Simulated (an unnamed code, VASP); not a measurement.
**K: VASP beside the unnamed code**

```
CELL_PARAMETERS angstrom
-2.58979 2.58979 2.58979
2.58979 -2.58979 2.58979
2.58979 2.58979 -2.58979
ATOMIC_POSITIONS crystal
K 0.00000 0.00000 0.00000
```

Alike in both runs: task single point; functional LDA; k mesh 15 × 15 × 15; occupations fermi-dirac, width 0.1 eV; no spin polarisation.

|  | VASP | unnamed code |
| --- | --- | --- |
| version | VASP 6.6.1 | unnamed code |
| potentials or method | VASP PAW LDA potentials, release 64 (K_sv), cutoff 520 eV | plane waves (420 eV) with PAW, scalar-relativistic |
| valence electrons in the cell | 9 | 9 |

```tsv
	VASP	unnamed code	unnamed code less VASP
pressure (GPa)	-0.3	-0.3	+0.01
```

LDA's correlation is that of Perdew and Zunger in VASP and of Perdew and Wang (1992) in the unnamed code.
